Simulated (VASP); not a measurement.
# AlCu3: relaxation of cell and atoms with PBEsol

Crystal: AlCu3.

```
Al Cu
1.0
     0.00000    2.88801    2.88801
     2.88801    0.00000    2.88801
     2.88801    2.88801    0.00000
Al Cu
1 3
Cartesian
  0.0000 0.0000 0.0000
  2.8880 2.8880 2.8880
  1.4440 1.4440 1.4440
  4.3320 4.3320 4.3320
```

```json
{
  "Program": "VASP 6.6.1",
  "Task": "relaxation of cell and atoms",
  "Functional": "PBEsol",
  "Potentials or basis": "VASP PAW PBE potentials, release 64 (Al, Cu)",
  "Cutoff": "600 eV",
  "k mesh": "12 × 12 × 12",
  "Occupations": "gaussian, width 0.1 eV",
  "Spin": "no spin polarisation",
  "Dipole correction": "no",
  "Further INCAR settings": "ALGO = Normal; EDIFF = 1e-06; IBRION = 2; EDIFFG = -0.005; NSW = 100; ISIF = 3"
}
```

* Relaxed volume: 12.03 Å³/atom
* Relaxed cell: a = 4.083 Å, b = 4.083 Å, c = 4.083 Å, α = 60.00°, β = 60.00°, γ = 60.00°
* Space group after relaxing (to 0.1 Å): Fm-3m (No. 225)
* Energy gained by relaxing: 0.0 meV/atom
* Ionic steps: 2
* Pressure after relaxing: -0.1 GPa
* Band gap on the k mesh: zero (bands 18 and 19 overlap by 5.86 eV)

Final structure:
```
CELL_PARAMETERS angstrom
0.00000 2.88725 2.88725
2.88725 0.00000 2.88725
2.88725 2.88725 0.00000
ATOMIC_POSITIONS crystal
Al 0.00000 0.00000 0.00000
Cu 0.50000 0.50000 0.50000
Cu 0.25000 0.25000 0.25000
Cu 0.75000 0.75000 0.75000
```

Levels at points of the mesh, in eV from the Fermi level:
```
           k point  band 16  band 17  band 18  band 19  band 20  band 21
(0.00, 0.00, 0.00)    -2.47     3.77     3.77     3.77     4.17     4.17
(0.50, 0.00, 0.00)    -2.43    -2.14     2.69     2.69     2.94     2.94
(0.50, 0.50, 0.00)    -2.29    -2.14    -2.14    -2.10     2.00     2.36
```

Wall time 2 min on 1 thread of Intel(R) Xeon(R) Platinum 8488C (Sapphire Rapids) (shared host), peak memory 0.25 GiB.

Caveat: the PAW data sets were made with another functional, which shifts forces and pressure a little.
